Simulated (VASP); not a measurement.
# Al2As (P4/nmm) in VASP: single point with PBE

Aim: the single point of Al2As with PBE.

All numbers are computed with VASP 6.6.1; they aren't measurements. Logs are shortened: lines on timing, memory, paths and dates and some standing lists are left out, and cuts for length are marked.

## Step 1: The cell of the first run

Symmetry: P4/nmm, No. 129, tetragonal system. Conventional cell: a = 3.771 Å, b = 3.771 Å, c = 7.434 Å, α = 90.00°, β = 90.00°, γ = 90.00°. Al (site symmetry -4m2) has 8 Al at 2.67 to 3.00 Å and 4 As at 3.10 Å within 3.5 Å. Al (site symmetry 4mm) has 5 As at 2.64 to 2.67 Å and 4 Al at 3.00 Å within 3.5 Å. As (site symmetry 4mm) has 9 Al at 2.64 to 3.10 Å within 3.5 Å.

## Step 2: Single point, PBE

File INCAR:

```
  PREC = Accurate
  ENCUT = 500
  EDIFF = 1E-6
  ISMEAR = 0
  SIGMA = 0.1
  LREAL = F
  LASPH = T
  NELM = 120
  ALGO = Normal
  ISIF = 2
  LWAVE = F
  LCHARG = F
  GGA = PE
  NBANDS = 20
  GGA_COMPAT = F
```

File KPOINTS:

```
regular mesh
0
Gamma
  10 10 6
```

File POSCAR:

```
Al2As
1.0
    3.7714865774      0.0000000000      0.0000000000
    0.0000000000      3.7714865774      0.0000000000
    0.0000000000      0.0000000000      7.4342100644
Al As
4 2
Direct
    0.0000000000      0.0000000000      0.0000000000
    0.5000000000      0.5000000000      0.0000000000
    0.0000000000      0.5000000000      0.3133236005
    0.5000000000      0.0000000000      0.6866763995
    0.0000000000      0.5000000000      0.6688483956
    0.5000000000      0.0000000000      0.3311516044
```

Potentials or basis: VASP PAW PBE potentials, release 64 (Al, As).

On the command line:

```console
$ cat potpaw_PBE.64/Al/POTCAR potpaw_PBE.64/As/POTCAR > POTCAR
$ mpirun -np 1 vasp_std > vasp.out
```

OUTCAR:

```text
PREC = Accurate
   ENCUT = 500
   EDIFF = 1E-6
   ISMEAR = 0
   LREAL = F
   LASPH = T
   NELM = 120
   ISIF = 2
   GGA = PE

 ion  position               nearest neighbor table
   1  0.000  0.000  0.000-   2 2.67   2 2.67   2 2.67   2 2.67   3 3.00   4 3.00   4 3.00   3 3.00
                             5 3.10   6 3.10   6 3.10   5 3.10
   2  0.500  0.500  0.000-   1 2.67   1 2.67   1 2.67   1 2.67   4 3.00   4 3.00   3 3.00   3 3.00
                             5 3.10   6 3.10   5 3.10   6 3.10
   3  0.000  0.500  0.313-   5 2.64   6 2.67   6 2.67   6 2.67   6 2.67   1 3.00   2 3.00   2 3.00
                             1 3.00
   4  0.500  0.000  0.687-   6 2.64   5 2.67   5 2.67   5 2.67   5 2.67   1 3.00   1 3.00   2 3.00
                             2 3.00
   5  0.000  0.500  0.669-   3 2.64   4 2.67   4 2.67   4 2.67   4 2.67   1 3.10   2 3.10   2 3.10
                             1 3.10
   6  0.500  0.000  0.331-   4 2.64   3 2.67   3 2.67   3 2.67   3 2.67   1 3.10   1 3.10   2 3.10
                             2 3.10

  LATTYP: Found a simple tetragonal cell.
 ALAT       =     3.7714865774
 C/A-ratio  =     1.9711617453

  Lattice vectors:

 A1 = (   3.7714865774,   0.0000000000,   0.0000000000)
 A2 = (   0.0000000000,   3.7714865774,   0.0000000000)
 A3 = (   0.0000000000,   0.0000000000,   7.4342100644)

Analysis of symmetry for initial positions (statically):
=====================================================================
 Subroutine PRICEL returns:
 Original cell was already a primitive cell.

 Routine SETGRP: Setting up the symmetry group for a
 simple tetragonal supercell.

 Subroutine GETGRP returns: Found 16 space group operations
 (whereof  8 operations were pure point group operations)
 out of a pool of 16 trial point group operations.

The static configuration has the point symmetry D_2d.
 The point group associated with its full space group is D_4h.

Analysis of symmetry for dynamics (positions and initial velocities):
=====================================================================
 Subroutine PRICEL returns:
 Original cell was already a primitive cell.

 Routine SETGRP: Setting up the symmetry group for a
 simple tetragonal supercell.

 Subroutine GETGRP returns: Found 16 space group operations
 (whereof  8 operations were pure point group operations)
 out of a pool of 16 trial point group operations.

The dynamic configuration has the point symmetry D_2d.
 The point group associated with its full space group is D_4h.

 Subroutine INISYM returns: Found 16 space group operations
 (whereof  8 operations are pure point group operations),
 and found     1 'primitive' translations

----------------------------------------------------------------------------------------

                                     Primitive cell

  volume of cell :     105.7450

  direct lattice vectors                    reciprocal lattice vectors
     3.771486577  0.000000000  0.000000000     0.265147437  0.000000000  0.000000000
     0.000000000  3.771486577  0.000000000     0.000000000  0.265147437  0.000000000
     0.000000000  0.000000000  7.434210064     0.000000000  0.000000000  0.134513283

  length of vectors
     3.771486577  3.771486577  7.434210064     0.265147437  0.265147437  0.134513283

  position of ions in fractional coordinates (direct lattice)
     0.000000000  0.000000000  0.000000000
     0.500000000  0.500000000  0.000000000
     0.000000000  0.500000000  0.313323600
     0.500000000  0.000000000  0.686676400
     0.000000000  0.500000000  0.668848396
     0.500000000  0.000000000  0.331151604

  ion indices of the primitive-cell ions
   primitive index   ion index
                 1           1
                 2           2
                 3           3
                 4           4
                 5           5
                 6           6

----------------------------------------------------------------------------------------

 KPOINTS: regular mesh

Automatic generation of k-mesh.
 Grid dimensions read from file:
 generate k-points for:   10   10    6

 Generating k-lattice:

  Cartesian coordinates                     Fractional coordinates (reciprocal lattice)
     0.026514744  0.000000000  0.000000000     0.100000000  0.000000000  0.000000000
     0.000000000  0.026514744  0.000000000     0.000000000  0.100000000  0.000000000
     0.000000000  0.000000000  0.022418880     0.000000000  0.000000000  0.166666667

  Length of vectors
     0.026514744  0.026514744  0.022418880

  Shift w.r.t. Gamma in fractional coordinates (k-lattice)
     0.000000000  0.000000000  0.000000000

 Subroutine IBZKPT returns following result:
 ===========================================

 Found     84 irreducible k-points:

 Following reciprocal coordinates:
            Coordinates               Weight
  0.000000  0.000000  0.000000      1.000000
  0.100000  0.000000  0.000000      4.000000
  0.200000  0.000000  0.000000      4.000000
  0.300000  0.000000  0.000000      4.000000
  0.400000  0.000000  0.000000      4.000000
  0.500000  0.000000  0.000000      2.000000
[... 16 lines left out ...]
  0.100000  0.000000  0.166667      8.000000
  0.200000  0.000000  0.166667      8.000000
 [... further k-points ...]
   k-points           NKPTS =     84   k-points in BZ     NKDIM =     84   number of bands    NBANDS=     20
   number of dos      NEDOS =    301   number of ions     NIONS =      6
   total plane-waves  NPLWV =  42336
   dimension x,y,z NGX =    28 NGY =   28 NGZ =   54
   dimension x,y,z NGXF=    56 NGYF=   56 NGZF=  108
   ions per type =               4   2
   NGX,Y,Z   is equivalent  to a cutoff of  12.34, 12.34, 12.08 a.u.
   NGXF,Y,Z  is equivalent  to a cutoff of  24.68, 24.68, 24.15 a.u.
 SYSTEM =  unknown system
   PREC   = accura    normal or accurate (medium, high low for compatibility)
   ISTART =      0    job   : 0-new  1-cont  2-samecut
   ICHARG =      2    charge: 1-file 2-atom 10-const
   ISPIN  =      1    spin polarized calculation?
   LNONCOLLINEAR =      F non collinear calculations
   LSORBIT =      F    spin-orbit coupling
   LASPH  =      T    aspherical Exc in radial PAW
   ENCUT  =  500.0 eV  36.75 Ry    6.06 a.u.   6.88  6.88 13.55*2*pi/ulx,y,z
   NELM   =    120;   NELMIN=  2; NELMDL= -5     # of ELM steps
   EDIFF  = 0.1E-05   stopping-criterion for ELM
   LREAL  =      F    real-space projection
   EDIFFG = 0.1E-04   stopping-criterion for IOM
   NSW    =      0    number of steps for IOM
   IBRION =     -1    ionic relax: 0-MD 1-quasi-New 2-CG
   NFREE  =      0    steps in history (QN), initial steepest desc. (CG)
   ISIF   =      2    stress and relaxation
   ISYM   =      2    0-nonsym 1-usesym 2-fastsym
   POTIM  = 0.5000    time-step for ionic-motion
   TEBEG  =    0.0;   TEEND  =   0.0 temperature during run
   PSTRESS=    0.0 pullay stress
   NELECT =      22.0000    total number of electrons
   NUPDOWN=      -1.0000    fix difference up-down
   EMIN   =  10.00;   EMAX   =-10.00  energy-range for DOS
   EFERMI =   0.00;   METHOD = LEGACY
   ISMEAR =     0;   SIGMA  =   0.10  broadening in eV -4-tet -1-fermi 0-gaus
   EFERMI_NEDOS =   21; number of points for ismear=-14 and -15
   IALGO  =     38    algorithm
   IMIX   =      4    mixing-type and parameters
     AMIX     =   0.40;   BMIX     =  1.00
     AMIX_MAG =   1.60;   BMIX_MAG =  1.00
  volume/ion in A,a.u.               =      17.62       118.93
  Fermi-wavevector in a.u.,A,eV,Ry     =   0.970054  1.833136 12.803137  0.941004
  Thomas-Fermi vector in A             =   2.100157
   LORBIT       =      0    0 simple, 1 ext, 2 COOP (PROOUT), +10 PAW based schemes
   GGA     = PE    functional components
   LHFCALC =     F    Hartree Fock is set to
   AEXX    =    0.0000 exact exchange contribution
   IVDW    =     0    specifies the selected vdW correction
   LEPSILON=     F    determine dielectric tensor
   LRPA    =     F    only Hartree local field effects (RPA)
 non-spin polarized calculation
 Gauss-broadening in eV      SIGMA  =   0.10
  energy-cutoff  :      500.00
  volume of cell :      105.75
 maximum number of plane-waves:      2708
 NGX is ok and might be reduce to    28

 number of electron      22.0000002 magnetization

 Free energy of the ion-electron system (eV)
  ---------------------------------------------------
  ext. energy  EPLUGINS =         0.00000000
  ---------------------------------------------------
  free energy    TOTEN  =       -24.28794299 eV

  energy without entropy =      -24.27964286  energy(sigma->0) =      -24.28379292

 E-fermi :   7.3434     XC(G=0): -10.2727

 val. band max:        7.2879270068   @ k =   0.1000   0.1000   0.3333
 cond. band min:       7.3494151638   @ k =   0.4000   0.2000   0.0000
 fundamental gap:      0.0614881570
 Fermi energy:         7.3434485953

 k-point     1 :       0.0000    0.0000    0.0000
  band No.  band energies     occupation
      1      -6.0244      2.00000
      2      -4.4230      2.00000
      3      -1.6463      2.00000
      4       3.0603      2.00000
      5       4.2973      2.00000
      6       4.2973      2.00000
[... 12 lines left out ...]
     19      13.7680      0.00000
     20      13.7680      0.00000

 k-point     2 :       0.1000    0.0000    0.0000
  band No.  band energies     occupation
      1      -5.9365      2.00000
      2      -4.3593      2.00000
      3      -1.5490      2.00000
      4       2.4448      2.00000
      5       4.1688      2.00000
      6       4.3309      2.00000
[... 12 lines left out ...]
     19      12.8600      0.00000
     20      13.2589      0.00000

 k-point     3 :       0.2000    0.0000    0.0000
  band No.  band energies     occupation
      1      -5.6781      2.00000
      2      -4.1886      2.00000
      3      -1.2607      2.00000
      4       1.3036      2.00000
      5       2.9833      2.00000
      6       4.0768      2.00000
[... 12 lines left out ...]
     19      12.4895      0.00000
     20      13.1572      0.00000

 k-point     4 :       0.3000    0.0000    0.0000
  band No.  band energies     occupation
      1      -5.2675      2.00000
      2      -3.9914      2.00000
      3      -0.7993      2.00000
      4       0.2715      2.00000
      5       1.7576      2.00000
      6       3.1098      2.00000
[... 12 lines left out ...]
     19      11.9741      0.00000
     20      12.7609      0.00000

 k-point     5 :       0.4000    0.0000    0.0000
  band No.  band energies     occupation
      1      -4.7514      2.00000
      2      -3.9515      2.00000
      3      -0.3188      2.00000
      4      -0.2783      2.00000
      5       0.8655      2.00000
      6       1.9977      2.00000
[... 12 lines left out ...]
     19      11.5308      0.00000
     20      11.6318      0.00000
[... 353 lines left out ...]
      6       2.5374      2.00000
[... 12 lines left out ...]
     19      12.7678      0.00000
     20      12.7678      0.00000

 k-point    22 :       0.0000    0.0000    0.1667
  band No.  band energies     occupation
      1      -5.9814      2.00000
      2      -4.5560      2.00000
      3      -1.4141      2.00000
      4       2.7076      2.00000
      5       4.3497      2.00000
      6       4.3497      2.00000
[... 12 lines left out ...]
     19      13.4892      0.00000
     20      13.4892      0.00000

 k-point    23 :       0.1000    0.0000    0.1667
  band No.  band energies     occupation
      1      -5.8940      2.00000
      2      -4.4878      2.00000
      3      -1.3281      2.00000
      4       2.3619      2.00000
      5       3.6523      2.00000
      6       4.4390      2.00000
[... 12 lines left out ...]
     19      12.9223      0.00000
     20      13.3630      0.00000

 k-point    24 :       0.2000    0.0000    0.1667
  band No.  band energies     occupation
      1      -5.6372      2.00000
      2      -4.3019      2.00000
      3      -1.0871      2.00000
      4       1.3969      2.00000
      5       2.6911      2.00000
      6       4.0826      2.00000
[... 12 lines left out ...]
     19      12.7226      0.00000
     20      12.8540      0.00000

 [... further k-points ...]

------------------------ aborting loop because EDIFF is reached ----------------------------------------

  FORCE on cell =-STRESS in cart. coord.  units (eV):
  Direction    XX          YY          ZZ          XY          YZ          ZX
  --------------------------------------------------------------------------------------
  -------------------------------------------------------------------------------------
  Total        1.6058963      1.6058963      1.3652045      0.0000000      0.0000000      0.0000000
  in kB       24.3314578     24.3314578     20.6846567      0.0000000      0.0000000      0.0000000
  external PRESSURE =      23.1158574 kB  Pullay stress =       0.0000000 kB

 VOLUME and BASIS-vectors are now :
 -----------------------------------------------------------------------------
  energy-cutoff  :      500.00
  volume of cell :      105.75
      direct lattice vectors                 reciprocal lattice vectors
     3.771486577  0.000000000  0.000000000     0.265147437  0.000000000  0.000000000
     0.000000000  3.771486577  0.000000000     0.000000000  0.265147437  0.000000000
     0.000000000  0.000000000  7.434210064     0.000000000  0.000000000  0.134513283

 POSITION                                       TOTAL-FORCE (eV/Angst)
 -----------------------------------------------------------------------------------
      0.00000      0.00000      0.00000         0.000000      0.000000      0.000000
      1.88574      1.88574      0.00000         0.000000     -0.000000      0.000000
      0.00000      1.88574      2.32931        -0.000000      0.000000      0.017204
      1.88574      0.00000      5.10490        -0.000000     -0.000000     -0.017204
      0.00000      1.88574      4.97236         0.000000      0.000000     -0.010950
      1.88574      0.00000      2.46185         0.000000      0.000000      0.010950
 -----------------------------------------------------------------------------------
    total drift:                               -0.000000     -0.000000      0.000000

  FREE ENERGIE OF THE ION-ELECTRON SYSTEM (eV)
  ---------------------------------------------------
  free  energy   TOTEN  =       -24.2879429911 eV

  energy  without entropy=      -24.2796428555  energy(sigma->0) =      -24.28379292
```

Wall time 94 s (1 thread of Intel Xeon (Emerald Rapids), shared host); peak memory 0.29 GiB.

Results:

| Quantity | Value |
| --- | --- |
| Free energy | -24.2879 eV |
| Pressure | 2.3 GPa |
| Largest force | 0.017 eV/Å |
| Band gap on the k mesh | zero (bands 11 and 12 overlap by 4.42 eV) |

Forces in eV/Å, atoms in the order of the input:
```
Al   0.000  0.000  0.000
Al   0.000  0.000  0.000
Al   0.000  0.000  0.017
Al   0.000  0.000 -0.017
As   0.000  0.000 -0.011
As   0.000  0.000  0.011
```

Levels at points of the mesh, in eV from the Fermi level:
```
           k point  band 7  band 8  band 9  band 10  band 11  band 12  band 13  band 14  band 15  band 16
(0.00, 0.00, 0.00)   -2.73   -1.47   -1.47    -0.57     0.27     0.36     0.54     0.54     0.54     2.36
(0.50, 0.00, 0.00)   -1.15   -1.15   -0.62    -0.62     0.62     0.62     1.84     1.84     2.16     2.16
(0.50, 0.50, 0.00)   -4.75   -4.75   -4.22    -4.22    -2.97    -2.97     2.04     2.04     3.26     3.26
(0.00, 0.00, 0.50)   -2.35   -2.18   -2.18    -1.82     0.85     1.42     1.49     1.49     1.57     3.38
(0.50, 0.00, 0.50)   -3.39   -3.39   -1.10    -1.10     1.35     1.35     1.74     1.74     2.19     2.19
(0.50, 0.50, 0.50)   -5.59   -5.59   -1.94    -1.94    -1.47    -1.47    -1.32    -1.32     0.85     0.85
```

The gap in the log of VASP goes by the Fermi energy; the results here count the filled bands.